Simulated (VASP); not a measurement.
Set up this calculation in VASP 6.6.1, as the native input.

```yaml
Task: single point
Functional: PBE
Potentials_or_basis: VASP PAW PBE potentials, release 64 (K_sv, Hf_pv, O)
Cutoff: 520 eV
k_mesh: 4 × 4 × 4
Occupations: gaussian, width 0.1 eV
Spin: no spin polarisation
Dipole_correction: no
Further_INCAR_settings: ALGO = Normal; EDIFF = 1e-07; NBANDS = 41
```

The structure of KHfO2 lies in POSCAR:

```
KHfO2
1.0
    3.0289382000     -3.1241686600      0.0000000000
    3.0289382000      3.1241686600      0.0000000000
    0.0000000000      0.0000000000      5.7125178800
K Hf O
2 2 4
Direct
    0.8750000000      0.1250000000      0.2917000000
    0.1250000000      0.8750000000      0.7917000000
    0.6560795200      0.3439204800      0.7856407100
    0.3439204800      0.6560795200      0.2856407100
    0.3572904200      0.1559924700      0.1071215300
    0.6427095800      0.8440075300      0.6071215300
    0.1559924700      0.3572904200      0.6071215300
    0.8440075300      0.6427095800      0.1071215300
```

The cell was built from a structure type or drawn by symmetry, and may not be a known phase.

One way to write it, as run:

INCAR

```
SYSTEM = KHfO2
PREC = Accurate
ENCUT = 520
EDIFF = 1E-7
ISMEAR = 0
SIGMA = 0.1
LREAL = .FALSE.
LASPH = .TRUE.
NELM = 80
ALGO = Normal
ISIF = 2
LWAVE = .FALSE.
LCHARG = .FALSE.
GGA = PE
NBANDS = 41
```

KPOINTS

```
regular mesh
0
G
  4 4 4
  0 0 0
```

Potentials or basis: VASP PAW PBE potentials, release 64 (K_sv, Hf_pv, O).

The run is started by

```bash
$ cat potpaw_PBE.64/K_sv/POTCAR potpaw_PBE.64/Hf_pv/POTCAR potpaw_PBE.64/O/POTCAR > POTCAR
$ mpirun -np 1 vasp_std > vasp.out
```

It gave:

```yaml
Pressure: -0.8 GPa
Largest_force: 2.536 eV/Å
Band_gap_on_the_k_mesh: zero (bands 31 and 32 overlap by 0.89 eV)
```

Caveat: the k points lie up to 0.36 Å⁻¹ apart, too coarse for converged energies and pressures of a metal; spin-orbit coupling is left out, which moves the levels of the heavy elements; forces of over 1 eV/Å act on the atoms, so gaps and moduli don't describe the material at rest.

It took 100 s on 1 thread of Intel(R) Xeon(R) Platinum 8488C (Sapphire Rapids) (shared host), peak memory 0.24 GiB.
